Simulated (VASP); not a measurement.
Write the native input for VASP 6.6.1 that does the following.

```
Task                   : single point
Functional             : r2SCAN
Potentials or basis    : VASP PAW PBE potentials, release 64 (Sc_sv)
Cutoff                 : 520 eV
k mesh                 : 18 × 18 × 18
Occupations            : gaussian, width 0.15 eV
Spin                   : no spin polarisation
Dipole correction      : no
Further INCAR settings : ALGO = Normal; EDIFF = 1e-06; NBANDS = 12
```

The system is Sc.

```xyz
1
Lattice="-1.9172 1.9172 1.7176 1.9172 -1.9172 1.7176 1.9172 1.9172 -1.7176" Properties=species:S:1:pos:R:3 pbc="T T T"
Sc    0.0000    0.0000    0.0000
```

The input as run:

POSCAR

```
Sc
1.0
   -1.9172054859      1.9172054859      1.7176030000
    1.9172054859     -1.9172054859      1.7176030000
    1.9172054859      1.9172054859     -1.7176030000
Sc
1
Direct
    0.0000000000      0.0000000000      0.0000000000
```

INCAR.step1

```
PREC = Accurate
ENCUT = 520
ISMEAR = 0
SIGMA = 0.15
LREAL = False
LASPH = True
NELM = 100
NBANDS = 12
GGA = PE
ALGO = Normal
EDIFF = 1E-4
LWAVE = True
LCHARG = False
```

INCAR.step2

```
PREC = Accurate
ENCUT = 520
EDIFF = 1E-6
ISMEAR = 0
SIGMA = 0.15
LREAL = False
LASPH = True
NELM = 100
ALGO = Normal
ISIF = 2
LWAVE = False
LCHARG = False
METAGGA = R2SCAN
LMIXTAU = True
NBANDS = 12
ISTART = 1
```

KPOINTS

```
regular mesh
0
Gamma
  18 18 18
```

Potentials or basis: VASP PAW PBE potentials, release 64 (Sc_sv).

Command:

```bash
$ cat potpaw_PBE.64/Sc_sv/POTCAR > POTCAR
$ cp INCAR.step1 INCAR
$ mpirun -np 1 vasp_std > vasp.out
$ cp INCAR.step2 INCAR
$ mpirun -np 1 vasp_std > vasp.out
```

Results of the run:

```yaml
Pressure: -0.1 GPa
Band_gap_on_the_k_mesh: zero (an odd number of electrons rules out a gap without spin polarisation)
```

Caveat: the PAW data sets were made with another functional, which shifts forces and pressure a little.

It took 4 min on 1 thread of Intel(R) Xeon(R) 6975P-C (Granite Rapids), with other jobs on the host, peak memory 0.25 GiB.
